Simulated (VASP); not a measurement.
A run of VASP 6.6.1 is set up as follows.

File POSCAR:

```
ZnO
1.0
    3.2709296136      0.0000000000      0.0000000000
   -1.6354648068      2.8327081393      0.0000000000
    0.0000000000      0.0000000000      5.1513321237
Zn O
2 2
Direct
    0.3333333333      0.6666666667     -0.0052082116
    0.6666666667      0.3333333333      0.4947917884
    0.3333333333      0.6666666667      0.3802082116
    0.6666666667      0.3333333333      0.8802082116
```

The input INCAR.step1:

```
PREC = Accurate
ENCUT = 520
EDIFF = 1E-5
ISMEAR = 0
SIGMA = 0.01
LREAL = False
LASPH = True
NELM = 100
ALGO = Normal
ISIF = 2
LWAVE = True
LCHARG = False
GGA = PE
NBANDS = 26
KPAR = 2
```

INCAR.step2

```
PREC = Accurate
ENCUT = 520
EDIFF = 1E-6
ISMEAR = 0
SIGMA = 0.01
LREAL = False
LASPH = True
NELM = 100
ALGO = Normal
ISIF = 2
LWAVE = False
LCHARG = False
GGA = PE
LHFCALC = True
HFSCREEN = 0.2079
PRECFOCK = Normal
ISTART = 1
NBANDS = 26
KPAR = 2
```

File KPOINTS:

```
regular mesh
0
Gamma
  6 6 4
```

Potentials or basis: VASP PAW PBE potentials, release 64 (Zn, O).

The run is started by

```bash
$ cat potpaw_PBE.64/Zn/POTCAR potpaw_PBE.64/O/POTCAR > POTCAR
$ cp INCAR.step1 INCAR
$ mpirun -np 2 vasp_std > vasp.out
$ cp INCAR.step2 INCAR
$ mpirun -np 2 vasp_std > vasp.out
```

**Question.** Estimate the pressure.

**Answer.** 1.2 GPa.

**Question.** Estimate the band gap on the k mesh.

**Answer.** 2.49 eV.

**Question.** Predict the largest force.

**Answer.** 0.011 eV/Å.

Forces on the atoms (eV/Å):
```
Zn   0.000  0.000 -0.011
Zn   0.000  0.000 -0.011
O    0.000  0.000  0.011
O    0.000  0.000  0.011
```

Caveat: the cell differs from its parent crystal (epitaxial xy strain +1.1%); the PAW data sets were made with another functional, which shifts forces and pressure a little.

The HSE06 single point behind this (4 atoms in its input) needed 58 min on 2 MPI ranks of Intel Xeon Platinum 8488C (Sapphire Rapids). The host was shared with other jobs, which can slow a run.
